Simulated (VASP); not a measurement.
Crystal: SrMg.

```xyz
2
Lattice="3.8084 -0.0009 0.0326 -0.0009 3.8892 0.0087 0.0326 0.0087 3.8856" Properties=species:S:1:pos:R:3 pbc="T T T"
Sr    1.8996    2.0817    2.0072
Mg    0.0261   -0.0973   -0.0744
```

Base run:

* Program: VASP 6.6.1
* Functional: PBEsol
* Potentials or basis: VASP PAW PBE potentials, release 64 (Sr_sv, Mg)
* Cutoff: 520 eV
* k mesh: 6 × 6 × 6
* Occupations: gaussian, width 0.1 eV
* Spin: no spin polarisation

Its results: pressure 6.6 GPa; largest force 0.930 eV/Å.

Q: The run is repeated on the same cell with these changes: k mesh from 6 × 6 × 6 to 1 × 1 × 1. What comes out?

A: Pressure -2.7 GPa; largest force 0.173 eV/Å.

Caveats: some runs use coarse meshes; the PAW data sets were made with another functional, which shifts forces and pressure a little; the cell stands under pressure (at least some runs).

Cost: of two timed runs behind this (PBEsol single point; inputs of 2 atoms), the shorter took 4.5 s of wall time and the longer 61 s, on one MPI rank of Intel Xeon Platinum 8488C (Sapphire Rapids). The hosts were shared, so the times are rough.
